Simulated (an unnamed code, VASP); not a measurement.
## NiO in VASP and in the unnamed code

```
CELL_PARAMETERS angstrom
0.00000 2.09131 2.09131
2.09131 0.00000 2.09131
2.09131 2.09131 0.00000
ATOMIC_POSITIONS crystal
Ni 0.00000 0.00000 0.00000
O 0.50000 0.50000 0.50000
```

Alike in both runs: task single point; functional revPBE; dispersion D4; k mesh 10 × 10 × 10; occupations gaussian, width 0.05 eV; collinear spin; Hubbard terms Ni d U = 6.2 eV.

|  | VASP | unnamed code |
| --- | --- | --- |
| version | VASP 6.6.1 | unnamed code |
| potentials or method | VASP PAW PBE potentials, release 64 (Ni, O) | scalar-relativistic, plane waves, PAW |
| plane-wave cutoff (eV) | 600 | 420 |
| valence electrons in the cell | 16 | 24 |

The unnamed code gave:

```
gap on the k mesh at the Fermi level (eV)                     : 2.29
least direct gap on the mesh (eV)                             : 2.98
pressure (GPa)                                                : 8.4
net moment per atom (μB)                                      : 1.00
size of the moment on the site where the two differ most (μB) : 1.73
```

Task: What did VASP give for the same quantities?

Result: gap on the k mesh at the Fermi level (eV): 2.63; least direct gap on the mesh (eV): 3.26; pressure (GPa): -2.2; net moment per atom (μB): 1.00; size of the moment on the site where the two differ most (μB): 1.83.

VASP's potentials were made for PBE, not for revPBE. Site moments also hang on the region over which each program counts them. The programs project onto different local orbitals, so the same U acts differently, and such runs can settle in different states. VASP's potentials hold 16 valence electrons a cell and the unnamed code's 24, so a difference there can come from the potentials and not from the codes. The unnamed code's warnings: dispersion switch in reach.

Run times:

|  | VASP | unnamed code |
| --- | --- | --- |
| wall time | not given | 1.4 s |
| run on | 1 core | 4 threads |
| processor | Intel Xeon 8259CL | Arm Neoverse V1 |
| launch command | `mpirun -np 1 vasp_std > vasp.out` | `dft run input.yaml --threads 4 --pin off --max-ram 8192MiB --backend cpu --events-out ev --progress --plain --runs-dir out` |

Each time is that of a single run on a shared host, so it is rough. A run may also have computed things that aren't shown. The unnamed code was a development build.
